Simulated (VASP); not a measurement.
VN: electric field gradients with PBE

VN:

```
V N
1.0
     0.00000    2.06400    2.12592
     2.06400    0.00000    2.12592
     2.06400    2.06400    0.00000
V N
1 1
Direct
  0.00000 0.00000 0.00000
  0.50000 0.50000 0.50000
```

This cell differs from its parent crystal: zz strain of +3 %.

* Program: VASP 6.6.1
* Task: electric field gradients
* Functional: PBE
* Potentials or basis: VASP PAW PBE potentials, release 64 (V_sv, N)
* Cutoff: 520 eV
* k mesh: 14 × 14 × 14
* Occupations: fermi-dirac, width 0.08 eV
* Spin: collinear spin, ferromagnetic start
* Starting moments: [1.5, 0.0] μB
* Dipole correction: no
* Further INCAR settings: ALGO = Normal; EDIFF = 1e-08; NBANDS = 20

The pressure is -9.5 GPa. The band gap on the k mesh is zero (filled and empty bands overlap) and the net moment is 0.00 μB per cell. The largest electric field gradient by atom is V +21.6; N +9.0 V/Å² and the valence electrons inside the program's atomic spheres are V 11.60; N 3.73.

Stress tensor (GPa, compression positive):
```
 -6.22   0.00   0.00
  0.00  -6.22   0.00
  0.00   0.00 -16.12
```

Levels at points of the mesh, in eV from the Fermi level:
Spin up:
| k point | band 6 | band 7 | band 8 | band 9 | band 10 | band 11 | band 12 | band 13 |
| --- | --- | --- | --- | --- | --- | --- | --- | --- |
| (0.00, 0.00, 0.00) | -2.18 | -2.13 | -2.13 | -1.60 | -1.36 | -1.36 | -0.54 | -0.35 |
| (0.50, 0.00, 0.00) | -8.61 | -5.86 | -5.86 | 0.52 | 0.62 | 1.40 | 4.58 | 4.99 |
| (0.50, 0.50, 0.00) | -6.66 | -3.60 | -3.44 | -3.44 | 0.46 | 1.15 | 1.15 | 2.40 |
| (0.50, 0.00, 0.50) | -6.42 | -3.63 | -3.61 | -3.59 | 0.50 | 1.08 | 1.22 | 2.56 |
Spin down:
| k point | band 6 | band 7 | band 8 | band 9 | band 10 | band 11 | band 12 | band 13 |
| --- | --- | --- | --- | --- | --- | --- | --- | --- |
| (0.00, 0.00, 0.00) | -2.18 | -2.13 | -2.13 | -1.60 | -1.36 | -1.36 | -0.54 | -0.35 |
| (0.50, 0.00, 0.00) | -8.61 | -5.86 | -5.86 | 0.52 | 0.62 | 1.40 | 4.58 | 4.99 |
| (0.50, 0.50, 0.00) | -6.66 | -3.60 | -3.44 | -3.44 | 0.46 | 1.15 | 1.15 | 2.40 |
| (0.50, 0.00, 0.50) | -6.42 | -3.63 | -3.61 | -3.59 | 0.50 | 1.08 | 1.22 | 2.56 |

Electric field gradients, principal values (V/Å²):
| atom | least | middle | greatest (by size) |
| --- | --- | --- | --- |
| 1 V | -10.794 | -10.796 | 21.590 |
| 2 N | -4.476 | -4.478 | 8.955 |

Run time: 6.2 min on 1 thread of Oxide Virtual Turin-like Processor, on a shared host, peak memory 0.22 GiB.

Caveat: the cell differs from its parent crystal (zz strain of +3 %); the stress differs along the axes, from -16 to -6 GPa; the moments typed at the start vanished in this run; without QUAD_EFG the Cq values of the log hold for a quadrupole moment of 1 mb, not for the nuclei.
